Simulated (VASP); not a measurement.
# SiN2 (Pn-3m) in VASP: single point with PBE

Aim: the single point of SiN2 with PBE.

Program: VASP 6.6.1. These are calculated values, not measurements. Logs are shortened: lines on timing, memory, paths and dates and some standing lists are left out, and cuts for length are marked.

## Step 1: The cell of the first run

Symmetry: Pn-3m, No. 224, cubic system. The conventional cell has a = 3.975 Å, b = 3.975 Å, c = 3.975 Å, α = 90.00°, β = 90.00°, γ = 90.00°. Si (site symmetry -43m) has 4 N at 1.72 Å within 2.3 Å. Within 2.3 Å of N (site symmetry -3m) lie 2 Si at 1.72 Å.

## Step 2: Single point, PBE, collinear spin, ferromagnetic start

INCAR

```
  ALGO = Normal
  EDIFF = 1E-7
  ENCUT = 520
  GGA = PE
  ISIF = 2
  ISMEAR = 0
  ISPIN = 2
  LASPH = True
  LCHARG = True
  LELF = True
  LORBIT = 11
  LREAL = False
  LVHAR = True
  LWAVE = False
  MAGMOM = 0 0 0.76 0.76 0.76 0.76
  NBANDS = 27
  NELM = 150
  PREC = Accurate
  SIGMA = 0.1
```

KPOINTS

```
k-points
0
Gamma
  10 10 10
```

POSCAR

```
SiN2
1.0
    3.9753222964      0.0000000000      0.0000000000
    0.0000000000      3.9753222964      0.0000000000
    0.0000000000      0.0000000000      3.9753222964
Si N
2 4
Direct
    0.0000000000      0.0000000000      0.0000000000
    0.5000000000      0.5000000000      0.5000000000
    0.2500000000      0.2500000000      0.2500000000
    0.2500000000      0.7500000000      0.7500000000
    0.7500000000      0.7500000000      0.2500000000
    0.7500000000      0.2500000000      0.7500000000
```

Potentials or basis: VASP PAW PBE potentials, release 64 (Si, N).

Launch:

```console
> cat potpaw_PBE.64/Si/POTCAR potpaw_PBE.64/N/POTCAR > POTCAR
> mpirun -np 1 vasp_std > vasp.out
```

OUTCAR:

```text
EDIFF = 1E-7
   ENCUT = 520
   GGA = PE
   ISIF = 2
   ISMEAR = 0
   ISPIN = 2
   LASPH = True
   LORBIT = 11
   LREAL = False
   NELM = 150
   PREC = Accurate

 ion  position               nearest neighbor table
   1  0.000  0.000  0.000-   3 1.72   4 1.72   5 1.72   6 1.72
   2  0.500  0.500  0.500-   3 1.72   4 1.72   5 1.72   6 1.72
   3  0.250  0.250  0.250-   1 1.72   2 1.72
   4  0.250  0.750  0.750-   1 1.72   2 1.72
   5  0.750  0.750  0.250-   1 1.72   2 1.72
   6  0.750  0.250  0.750-   1 1.72   2 1.72

  LATTYP: Found a simple cubic cell.
 ALAT       =     3.9753222964

  Lattice vectors:

 A1 = (   3.9753222964,   0.0000000000,   0.0000000000)
 A2 = (   0.0000000000,   3.9753222964,   0.0000000000)
 A3 = (   0.0000000000,   0.0000000000,   3.9753222964)

Analysis of symmetry for initial positions (statically):
=====================================================================
 Subroutine PRICEL returns:
 Original cell was already a primitive cell.

 Routine SETGRP: Setting up the symmetry group for a
 simple cubic supercell.

 Subroutine GETGRP returns: Found 48 space group operations
 (whereof 24 operations were pure point group operations)
 out of a pool of 48 trial point group operations.

The static configuration has the point symmetry T_d .
 The point group associated with its full space group is O_h .

Analysis of symmetry for dynamics (positions and initial velocities):
=====================================================================
 Subroutine PRICEL returns:
 Original cell was already a primitive cell.

 Routine SETGRP: Setting up the symmetry group for a
 simple cubic supercell.

 Subroutine GETGRP returns: Found 48 space group operations
 (whereof 24 operations were pure point group operations)
 out of a pool of 48 trial point group operations.

The dynamic configuration has the point symmetry T_d .
 The point group associated with its full space group is O_h .

Analysis of structural, dynamic, and magnetic symmetry:
=====================================================================
 Subroutine PRICEL returns:
 Original cell was already a primitive cell.

 Routine SETGRP: Setting up the symmetry group for a
 simple cubic supercell.

 Subroutine GETGRP returns: Found 48 space group operations
 (whereof 24 operations were pure point group operations)
 out of a pool of 48 trial point group operations.

The overall configuration has the point symmetry T_d .
 The point group associated with its full space group is O_h .

[... 141 lines left out ...]
 maximum number of plane-waves:      1743
 NGX is ok and might be reduce to    30

 number of electron      27.9999991 magnetization       3.9996898

 Free energy of the ion-electron system (eV)
  ---------------------------------------------------
  ext. energy  EPLUGINS =         0.00000000
  ---------------------------------------------------
  free energy    TOTEN  =       -41.34871192 eV

  energy without entropy =      -41.33983196  energy(sigma->0) =      -41.34427194

 E-fermi :   5.3596     XC(G=0): -10.8994

 val. band max:        5.3392704768   @ k =   0.2000   0.1000   0.1000
 cond. band min:       5.3877833415   @ k =   0.1000   0.1000   0.1000
 fundamental gap:      0.0485128648
 Fermi energy:         5.3595753744

 spin component 1

 k-point     1 :       0.0000    0.0000    0.0000
  band No.  band energies     occupation
      1     -12.4782      1.00000
      2      -8.7873      1.00000
      3      -8.7873      1.00000
      4      -8.7873      1.00000
      5      -4.6576      1.00000
      6       0.0737      1.00000
[... 685 lines left out ...]
     25      18.5502      0.00000
     26      18.9408      0.00000

 [... further k-points ...]

 spin component 2

 k-point     1 :       0.0000    0.0000    0.0000
  band No.  band energies     occupation
      1     -11.4795      1.00000
      2      -7.4308      1.00000
      3      -7.4308      1.00000
      4      -7.4308      1.00000
      5      -4.3360      1.00000
      6       0.6170      1.00000
[... 685 lines left out ...]
     25      19.1572      0.00000
     26      19.4835      0.00000

 [... further k-points ...]

 [bands above 26 left out]

------------------------ aborting loop because EDIFF is reached ----------------------------------------

  FORCE on cell =-STRESS in cart. coord.  units (eV):
  Direction    XX          YY          ZZ          XY          YZ          ZX
  --------------------------------------------------------------------------------------
  -------------------------------------------------------------------------------------
  Total       -0.1630242     -0.1630242     -0.1630242      0.0000000      0.0000000     -0.0000000
  in kB       -4.1576287     -4.1576287     -4.1576287      0.0000000      0.0000000     -0.0000000
  external PRESSURE =      -4.1576287 kB  Pullay stress =       0.0000000 kB

 VOLUME and BASIS-vectors are now :
 -----------------------------------------------------------------------------
  energy-cutoff  :      520.00
  volume of cell :       62.82
      direct lattice vectors                 reciprocal lattice vectors
     3.975322296  0.000000000  0.000000000     0.251551931  0.000000000  0.000000000
     0.000000000  3.975322296  0.000000000     0.000000000  0.251551931  0.000000000
     0.000000000  0.000000000  3.975322296     0.000000000  0.000000000  0.251551931

 POSITION                                       TOTAL-FORCE (eV/Angst)
 -----------------------------------------------------------------------------------
      0.00000      0.00000      0.00000         0.000000     -0.000000      0.000000
      1.98766      1.98766      1.98766         0.000000     -0.000000      0.000000
      0.99383      0.99383      0.99383         0.000000     -0.000000      0.000000
      0.99383      2.98149      2.98149        -0.000000     -0.000000     -0.000000
      2.98149      2.98149      0.99383        -0.000000      0.000000     -0.000000
      2.98149      0.99383      2.98149         0.000000      0.000000      0.000000
 -----------------------------------------------------------------------------------
    total drift:                                0.000000      0.000000      0.000000

  FREE ENERGIE OF THE ION-ELECTRON SYSTEM (eV)
  ---------------------------------------------------
  free  energy   TOTEN  =       -41.3487119225 eV

  energy  without entropy=      -41.3398319567  energy(sigma->0) =      -41.34427194

 total charge

# of ion       s       p       d       tot
------------------------------------------
    1        0.655   0.968   0.000   1.623
    2        0.655   0.968   0.000   1.623
    3        1.266   2.467   0.000   3.733
    4        1.266   2.467   0.000   3.733
    5        1.266   2.467   0.000   3.733
    6        1.266   2.467   0.000   3.733
--------------------------------------------------
tot          6.372  11.805   0.000  18.177

 magnetization (x)

# of ion       s       p       d       tot
------------------------------------------
    1       -0.012  -0.019   0.000  -0.032
    2       -0.012  -0.019   0.000  -0.032
    3        0.021   0.706   0.000   0.727
    4        0.021   0.706   0.000   0.727
    5        0.021   0.706   0.000   0.727
    6        0.021   0.706   0.000   0.727
--------------------------------------------------
tot          0.060   2.783   0.000   2.844
```

OSZICAR:

```text
N       E                     dE             d eps       ncg     rms          rms(c)
DAV:   1     0.885877776620E+02    0.88588E+02   -0.13432E+04  6048   0.924E+02
DAV:   2    -0.379728930969E+02   -0.12656E+03   -0.12112E+03  7764   0.217E+02
DAV:   3    -0.441611679462E+02   -0.61883E+01   -0.60318E+01  8107   0.438E+01
DAV:   4    -0.442065993823E+02   -0.45431E-01   -0.45400E-01  7323   0.429E+00
DAV:   5    -0.442069846573E+02   -0.38527E-03   -0.38521E-03  7824   0.381E-01    0.159E+01
DAV:   6    -0.414674279143E+02    0.27396E+01   -0.59731E+00  7504   0.141E+01    0.767E+00
DAV:   7    -0.413369923638E+02    0.13044E+00   -0.10637E+00  7350   0.582E+00    0.333E+00
DAV:   8    -0.413366511252E+02    0.34124E-03   -0.81451E-02  6893   0.219E+00    0.171E+00
DAV:   9    -0.413466605377E+02   -0.10009E-01   -0.11959E-02  7063   0.831E-01    0.479E-01
DAV:  10    -0.413484080408E+02   -0.17475E-02   -0.17549E-03  7452   0.261E-01    0.167E-01
DAV:  11    -0.413486446305E+02   -0.23659E-03   -0.33557E-04  7358   0.114E-01    0.966E-02
DAV:  12    -0.413487040521E+02   -0.59422E-04   -0.70149E-05  6938   0.608E-02    0.271E-02
DAV:  13    -0.413487110601E+02   -0.70080E-05   -0.52819E-06  7408   0.177E-02    0.759E-03
DAV:  14    -0.413487116248E+02   -0.56478E-06   -0.71177E-07  7261   0.510E-03    0.319E-03
DAV:  15    -0.413487118746E+02   -0.24979E-06   -0.32810E-07  6245   0.357E-03    0.147E-03
DAV:  16    -0.413487119225E+02   -0.47855E-07   -0.31842E-08  3813   0.123E-03
   1 F= -.41348712E+02 E0= -.41344272E+02  d E =-.887997E-02  mag=     3.9997
```

Wall time 3.1 min (1 thread of Intel Xeon 8481C, shared host); peak memory 0.27 GiB.

Results:

- Free energy: -41.3487 eV
- Pressure: -0.4 GPa
- Band gap on the k mesh: zero (filled and empty bands overlap)
- Net moment: 4.00 μB per cell
- Site moments: Si -0.03; N +0.73 μB
- Valence electrons inside the program's atomic spheres: Si 1.62; N 3.73

The gap in the log of VASP goes by the Fermi energy; the results here count the filled bands.